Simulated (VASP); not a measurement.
BP, 2 atoms in the cell. The typed cell holds 2 atoms: a = 3.209 Å, b = 3.209 Å, c = 3.209 Å, α = 60.00°, β = 60.00°, γ = 60.00°. 

| Item | Value |
| --- | --- |
| Program | VASP 6.6.1 |
| Task | single point |
| Functional | PBE |
| Potentials or basis | VASP PAW PBE potentials, release 64 (B, P) |
| Cutoff | 500 eV |
| k mesh | 5 × 5 × 5 |
| Occupations | gaussian, width 0.01 eV |
| Spin | no spin polarisation |
| Dipole correction | no |
| Further INCAR settings | ALGO = Normal; EDIFF = 1e-06; NBANDS = 11 |

Potentials or basis: VASP PAW PBE potentials, release 64 (B, P).

Launch:

```console
$ cat potpaw_PBE.64/B/POTCAR potpaw_PBE.64/P/POTCAR > POTCAR
$ mpirun -np 1 vasp_std > vasp.out
```

Hardware: 1 thread of Intel(R) Xeon(R) 6975P-C (Granite Rapids) (shared host).

Estimate the wall time of this run.

Run time: 9.9 s on 1 thread of Intel(R) Xeon(R) 6975P-C (Granite Rapids), with other jobs on the host, peak memory 0.13 GiB. Counts: scf iterations 13, k points 63.
